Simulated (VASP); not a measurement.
Input of a VASP 6.6.1 run:

The input POSCAR:

```
CuI
1.0
    3.0719311101      3.0719311101      0.0000000000
   -3.0719311101      3.0719311101      0.0000000000
    0.0000000000      3.0719311101      2.9303604617
Cu I
1 1
Direct
    0.7500000000      0.2500000000      0.5000000000
    0.0000000000      0.0000000000      0.0000000000
```

Contents of INCAR.step1:

```
  PREC = Accurate
  ENCUT = 520
  ISMEAR = 0
  SIGMA = 0.01
  LREAL = F
  LASPH = T
  NELM = 60
  NBANDS = 16
  GGA = PE
  ALGO = Normal
  EDIFF = 1E-4
  LWAVE = T
  LCHARG = F
```

INCAR.step2

```
  PREC = Accurate
  ENCUT = 520
  EDIFF = 1E-6
  ISMEAR = 0
  SIGMA = 0.01
  LREAL = F
  LASPH = T
  NELM = 60
  ALGO = Normal
  ISIF = 2
  LWAVE = F
  LCHARG = F
  METAGGA = R2SCAN
  LMIXTAU = T
  NBANDS = 16
  ISTART = 1
```

KPOINTS

```
Automatic mesh
0
Gamma
  6 6 6
```

Potentials or basis: VASP PAW PBE potentials, release 64 (Cu, I).

Run with:

```bash
$ cat potpaw_PBE.64/Cu/POTCAR potpaw_PBE.64/I/POTCAR > POTCAR
$ cp INCAR.step1 INCAR
$ mpirun -np 1 vasp_std > vasp.out
$ cp INCAR.step2 INCAR
$ mpirun -np 1 vasp_std > vasp.out
```

Task: Estimate the pressure.

Result: -0.6 GPa.

Task: What does it give for the band gap on the k mesh?

Result: 1.59 eV.

Stress tensor (GPa, compression positive):
```
-0.84  0.00  0.00
 0.00 -0.84  0.00
 0.00  0.00 -0.04
```

Caveat: the cell differs from its parent crystal (in-plane strain +0.02, then relaxed in part); the PAW data sets were made with another functional, which shifts forces and pressure a little; spin-orbit coupling is left out, which moves the levels of the heavy elements.

A run of the r2SCAN single point behind this (2 atoms in its input) took 35 s (wall time) on one MPI rank of Intel Xeon 6975P-C (Granite Rapids). The host was shared, so the time is rough.
